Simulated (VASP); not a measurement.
# Mg4H in VASP: a series of runs

Mg4H is run at these levels: PBEsol; tasks: relaxation of the atoms.

All numbers are computed with VASP 6.6.1; they aren't measurements. Logs are shortened: lines on timing, memory, paths and dates and some standing lists are left out, and cuts for length are marked.

## (1) The cell of the first run

The cell holds a slab with vacuum, 5 atoms: a = 3.188 Å, b = 5.108 Å, c = 19.136 Å, α = 90.00°, β = 90.00°, γ = 90.00°.

## (2) Relaxation of the atoms, PBEsol

Input file INCAR:

```
SYSTEM = Mg4H
PREC = Accurate
ENCUT = 520
EDIFF = 1E-6
ISMEAR = 0
SIGMA = 0.1
LREAL = .False.
LASPH = .True.
NELM = 100
ALGO = Normal
ISIF = 2
LWAVE = .False.
LCHARG = .False.
LDIPOL = .True.
IDIPOL = 3
DIPOL = 0.5 0.5 0.341
GGA = PS
IBRION = 2
NSW = 36
EDIFFG = -0.025
```

Input file KPOINTS:

```
Automatic mesh
0
Gamma
  8 5 1
  0 0 0
```

Input file POSCAR:

```
Mg4H
1.0
    3.1881999939      0.0000000000      0.0000000000
    0.0000000000      5.1084658709      0.0000000000
    0.0000000000      0.0000000000     19.1358427726
Mg H
4 1
Selective dynamics
Direct
    0.0000000000      0.7500000000      0.2090318178  F F F
    0.5000000000      0.2500000000      0.2571276385  F F F
    0.5000000000      0.7500000000      0.3576109084  F F F
    0.0000000000      0.2500000000      0.3990335238  F F F
    0.0000000000      0.3750000000      0.4833207514  F F T
```

Potentials or basis: VASP PAW PBE potentials, release 64 (Mg, H).

Run with:

```sh
$ cat potpaw_PBE.64/Mg/POTCAR potpaw_PBE.64/H/POTCAR > POTCAR
$ mpirun -np 1 vasp_std > vasp.out
```

OUTCAR:

```text
SYSTEM = Mg4H
   PREC = Accurate
   ENCUT = 520
   EDIFF = 1E-6
   ISMEAR = 0
   LREAL = .False.
   LASPH = .True.
   NELM = 100
   ISIF = 2
   GGA = PS
   IBRION = 2
   NSW = 36
   EDIFFG = -0.025

 ion  position               nearest neighbor table
   1  0.000  0.750  0.209-   2 3.15   2 3.15   2 3.15   2 3.15   3 3.26   3 3.26
   2  0.500  0.250  0.257-   1 3.15   1 3.15   1 3.15   1 3.15   4 3.15   4 3.15   3 3.20   3 3.20

   3  0.500  0.750  0.358-   4 3.11   4 3.11   4 3.11   4 3.11   2 3.20   2 3.20   1 3.26   1 3.26

   4  0.000  0.250  0.399-   5 1.73   3 3.11   3 3.11   3 3.11   3 3.11   2 3.15   2 3.15
   5  0.000  0.375  0.483-   4 1.73

  LATTYP: Found a simple orthorhombic cell.
 ALAT       =     3.1881999939
 B/A-ratio  =     1.6023040840
 C/A-ratio  =     6.0020835610

  Lattice vectors:

 A1 = (   3.1881999939,   0.0000000000,   0.0000000000)
 A2 = (   0.0000000000,   5.1084658709,   0.0000000000)
 A3 = (   0.0000000000,   0.0000000000,  19.1358427726)

Analysis of symmetry for initial positions (statically):
=====================================================================
 Subroutine PRICEL returns:
 Original cell was already a primitive cell.

 Routine SETGRP: Setting up the symmetry group for a
 simple orthorhombic supercell.

 Subroutine GETGRP returns: Found  2 space group operations
 (whereof  2 operations were pure point group operations)
 out of a pool of  8 trial point group operations.

The static configuration has the point symmetry C_1h.

Analysis of symmetry for dynamics (positions and initial velocities):
=====================================================================
 Subroutine PRICEL returns:
 Original cell was already a primitive cell.

 Routine SETGRP: Setting up the symmetry group for a
 simple orthorhombic supercell.

 Subroutine GETGRP returns: Found  2 space group operations
 (whereof  2 operations were pure point group operations)
 out of a pool of  8 trial point group operations.

The dynamic configuration has the point symmetry C_1h.

Analysis of constrained symmetry for selective dynamics:
=====================================================================
 Subroutine PRICEL returns:
 Original cell was already a primitive cell.

[... 114 lines left out ...]
   NELECT =       9.0000    total number of electrons
   NUPDOWN=      -1.0000    fix difference up-down
   EMIN   =  10.00;   EMAX   =-10.00  energy-range for DOS
   EFERMI =   0.00;   METHOD = LEGACY
   ISMEAR =     0;   SIGMA  =   0.10  broadening in eV -4-tet -1-fermi 0-gaus
   EFERMI_NEDOS =   21; number of points for ismear=-14 and -15
   IALGO  =     38    algorithm
   IMIX   =      4    mixing-type and parameters
     AMIX     =   0.40;   BMIX     =  1.00
     AMIX_MAG =   1.60;   BMIX_MAG =  1.00
  volume/ion in A,a.u.               =      62.33       420.64
  Fermi-wavevector in a.u.,A,eV,Ry     =   0.502259  0.949132  3.432262  0.252264
  Thomas-Fermi vector in A             =   1.511186
   LORBIT       =      0    0 simple, 1 ext, 2 COOP (PROOUT), +10 PAW based schemes
   GGA     = PS    functional components
   LHFCALC =     F    Hartree Fock is set to
   AEXX    =    0.0000 exact exchange contribution
   IVDW    =     0    specifies the selected vdW correction
   LEPSILON=     F    determine dielectric tensor
   LRPA    =     F    only Hartree local field effects (RPA)
 conjugate gradient relaxation of ions
 non-spin polarized calculation
 Gauss-broadening in eV      SIGMA  =   0.10
  energy-cutoff  :      520.00
  volume of cell :      311.66
 maximum number of plane-waves:      8432
 NGX is ok and might be reduce to    24

 number of electron       9.0000000 magnetization

 dipolmoment           0.000000      0.000000      0.218476 electrons x Angstroem

 Free energy of the ion-electron system (eV)
  ---------------------------------------------------
  ext. energy  EPLUGINS =         0.00000000
  ---------------------------------------------------
  free energy    TOTEN  =        -8.03234569 eV

  energy without entropy =       -8.02100376  energy(sigma->0) =       -8.02667472

 E-fermi :  -2.4626     XC(G=0):  -3.4995

 val. band max:       -2.4699638326   @ k =   0.1250   0.2000   0.0000
 cond. band min:      -2.3961081176   @ k =   0.2500   0.0000   0.0000
 fundamental gap:      0.0738557150
 Fermi energy:        -2.4625782452

 k-point     1 :       0.0000    0.0000    0.0000
  band No.  band energies     occupation
      1      -8.5645      2.00000
      2      -6.5710      2.00000
      3      -4.5386      2.00000
      4      -3.2419      2.00000
      5      -2.5726      1.88028
      6      -2.1590      0.00002
      7      -1.1193      0.00000
      8      -0.3332      0.00000
[... 144 lines left out ...]
 k-point    15 :       0.5000    0.4000    0.0000
  band No.  band energies     occupation
      1      -4.2855      2.00000
      2      -4.0969      2.00000
      3      -3.5291      2.00000
      4      -3.1489      2.00000
      5      -2.8114      2.00000
      6      -1.6171      0.00000
      7      -1.3161      0.00000
      8      -0.6909      0.00000

------------------------ aborting loop because EDIFF is reached ----------------------------------------

 vacuum level on the upper side and lower side of the slab       (xc-potential included)         1.080        -1.265

  FORCE on cell =-STRESS in cart. coord.  units (eV):
  Direction    XX          YY          ZZ          XY          YZ          ZX
  --------------------------------------------------------------------------------------
  -------------------------------------------------------------------------------------
  Total        0.3283966     -0.5449020     -0.7950890      0.0000000      0.4744600      0.0000000
  in kB        1.6882065     -2.8012079     -4.0873581      0.0000000      2.4390829      0.0000000
  external PRESSURE =      -1.7334532 kB  Pullay stress =       0.0000000 kB

 VOLUME and BASIS-vectors are now :
 -----------------------------------------------------------------------------
  energy-cutoff  :      520.00
  volume of cell :      311.66
      direct lattice vectors                 reciprocal lattice vectors
     3.188199994  0.000000000  0.000000000     0.313656609  0.000000000  0.000000000
     0.000000000  5.108465871  0.000000000     0.000000000  0.195753486  0.000000000
     0.000000000  0.000000000 19.135842773     0.000000000  0.000000000  0.052257954

 POSITION                                       TOTAL-FORCE (eV/Angst)
 -----------------------------------------------------------------------------------
      0.00000      3.83135      4.00000         0.000000     -0.056386      0.256952
      1.59410      1.27712      4.92035         0.000000      0.073838     -0.039865
      1.59410      3.83135      6.84319         0.000000     -0.068704     -0.084579
      0.00000      1.27712      7.63584         0.000000     -0.206518     -0.108949
      0.00000      1.91567      9.24875         0.000000      0.257770     -0.023559
 -----------------------------------------------------------------------------------
    total drift:                               -0.000000      0.000022      0.000003

  FREE ENERGIE OF THE ION-ELECTRON SYSTEM (eV)
  ---------------------------------------------------
  free  energy   TOTEN  =        -8.0323456889 eV

  energy  without entropy=       -8.0210037551  energy(sigma->0) =       -8.02667472

 reached required accuracy - stopping structural energy minimisation

 vacuum level on the upper side and lower side of the slab         3.290         0.824
```

CONTCAR:

```text
Mg4H
   1.00000000000000
     3.1881999939000001    0.0000000000000000    0.0000000000000000
     0.0000000000000000    5.1084658708999999    0.0000000000000000
     0.0000000000000000    0.0000000000000000   19.1358427726000002
  Mg              H
     4     1
Selective dynamics
Direct
     0.0000000000000000    0.7500000000000000    0.2090318178000032   F   F   F
     0.5000000000000000    0.2500000000000000    0.2571276385000019   F   F   F
     0.5000000000000000    0.7500000000000000    0.3576109083999981   F   F   F
     0.0000000000000000    0.2500000000000000    0.3990335238000000   F   F   F
     0.0000000000000000    0.3750000000000000    0.4833207514000009   F   F   T

  0.00000000E+00  0.00000000E+00  0.00000000E+00
  0.00000000E+00  0.00000000E+00  0.00000000E+00
  0.00000000E+00  0.00000000E+00  0.00000000E+00
  0.00000000E+00  0.00000000E+00  0.00000000E+00
  0.00000000E+00  0.00000000E+00  0.00000000E+00
```

Run time: 65 s. Hardware: 1 thread of Intel Xeon 6975P-C (Granite Rapids), shared host; peak memory 0.35 GiB.

Results:

* Free energy: -8.0323 eV
* Band gap on the k mesh: zero (an odd number of electrons rules out a gap without spin polarisation)

Final structure:
```yaml
crystal:
  lattice:
    - [3.18820, 0.00000, 0.00000]
    - [0.00000, 5.10847, 0.00000]
    - [0.00000, 0.00000, 19.13584]
  atoms:
    - { symbol: Mg, position: [0.00000, 0.75000, 0.20903] }
    - { symbol: Mg, position: [0.50000, 0.25000, 0.25713] }
    - { symbol: Mg, position: [0.50000, 0.75000, 0.35761] }
    - { symbol: Mg, position: [0.00000, 0.25000, 0.39903] }
    - { symbol: H, position: [0.00000, 0.37500, 0.48332] }
```

Caveat: the relaxation stopped at its first step, so nothing moved; the PAW data sets were made with another functional, which shifts forces and pressure a little.

(Part 1 of 2 ends here.)

The gap in the log of VASP goes by the Fermi energy; the results here count the filled bands.